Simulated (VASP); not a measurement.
A run of VASP 6.6.1 is set up as follows.

The input POSCAR:

```
CsCdAuSe2
1.0
    6.5240943900     -0.0972828700      0.0065141600
    3.3658936000     -7.0725665700     -0.0422971200
   -0.0059730400     -0.0391333500     -5.9996624800
Cd Au Se Cs
2 2 4 2
Direct
    0.7302100000      0.0192500000      0.5076150000
    0.2520830000      0.9778700000      0.5153850000
    0.5238850000      0.9703580000      0.9959340000
    0.0180790000      0.0110920000      0.9950370000
    0.6306440000      0.7768480000      0.7060920000
    0.8960020000      0.2287410000      0.6933520000
    0.3867530000      0.2329890000      0.2812820000
    0.1002190000      0.7800350000      0.2732290000
    0.2446650000      0.4957840000      0.7785950000
    0.7436480000      0.4791980000      0.2542330000
```

The input INCAR.step1:

```
SYSTEM = CsCdAuSe2
ALGO = Normal
EDIFF = 1E-4
ENCUT = 520
GGA = PE
ISMEAR = -1
LASPH = .TRUE.
LCHARG = .FALSE.
LREAL = .FALSE.
LWAVE = .TRUE.
NBANDS = 55
NELM = 100
PREC = Accurate
SIGMA = 0.1
```

Contents of INCAR.step2:

```
SYSTEM = CsCdAuSe2
ALGO = Normal
EDIFF = 1E-6
ENCUT = 520
ISIF = 2
ISMEAR = -1
ISTART = 1
LASPH = .TRUE.
LCHARG = .FALSE.
LMIXTAU = .TRUE.
LREAL = .FALSE.
LWAVE = .FALSE.
METAGGA = R2SCAN
NBANDS = 55
NELM = 100
PREC = Accurate
SIGMA = 0.1
```

The input KPOINTS:

```
k-points
0
G
  3 3 3
  0 0 0
```

Potentials or basis: VASP PAW PBE potentials, release 64 (Cd, Au, Se, Cs_sv).

Command:

```bash
$ cat potpaw_PBE.64/Cd/POTCAR potpaw_PBE.64/Au/POTCAR potpaw_PBE.64/Se/POTCAR potpaw_PBE.64/Cs_sv/POTCAR > POTCAR
$ cp INCAR.step1 INCAR
$ mpirun -np 1 vasp_std > vasp.out
$ cp INCAR.step2 INCAR
$ mpirun -np 1 vasp_std > vasp.out
```

Task: Estimate the largest force.

Result: 3.766 eV/Å.

Task: Estimate the band gap on the k mesh.

Result: 2.42 eV (least direct gap 2.70 eV).

Task: Predict the pressure.

Result: 8.2 GPa.

Forces in eV/Å, atoms in the order of the input:
```
Cd   0.625  0.311  0.180
Cd   0.251 -0.158  0.811
Au  -0.062 -2.563 -2.759
Au  -0.028 -0.116  0.181
Se   0.066  3.139  1.399
Se  -0.112 -1.382 -0.625
Se  -0.802  0.025  0.808
Se  -0.075  1.210 -0.795
Cs   0.053 -0.026  0.027
Cs   0.084 -0.439  0.773
```

Caveat: the cell stands under pressure; the PAW data sets were made with another functional, which shifts forces and pressure a little; spin-orbit coupling is left out, which moves the levels of the heavy elements. A k mesh can miss the band edges.

Time and hardware: the r2SCAN single point behind this (10 atoms in its input) took 17 min on one MPI rank of Intel Xeon Platinum 8259CL (Skylake/Cascade Lake). The host was shared, so the time is rough.
